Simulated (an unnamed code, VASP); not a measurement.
## Bi: VASP beside the unnamed code

```
Bi
1.0
     3.62696    0.00000    0.00000
    -1.81348    3.14104    0.00000
     0.00000    0.00000    6.01968
Bi
2
Cartesian
  0.0000 2.0940 1.5049
  1.8135 1.0470 4.5148
```

Alike in both runs: functional BLYP; k mesh 10 × 10 × 6; occupations fermi-dirac, width 0.1 eV; no spin polarisation.

The unnamed code relaxed the structure, and its values are those at the end. VASP's run is a single point on that final structure, the one shown.

|  | VASP | unnamed code |
| --- | --- | --- |
| version | VASP 6.6.1 | unnamed code |
| potentials or method | VASP PAW PBE potentials, release 64 (Bi_d) | plane waves (420 eV) with PAW, scalar-relativistic |
| plane-wave cutoff (eV) | 520 | 420 |
| valence electrons in the cell | 30 | 30 |

The unnamed code gave:

* pressure (GPa): 0.0

Task: Which values does VASP return?

Result: Pressure (GPa): 0.1.

VASP's potentials were made for PBE, not for BLYP.

Spin-orbit coupling is off throughout.
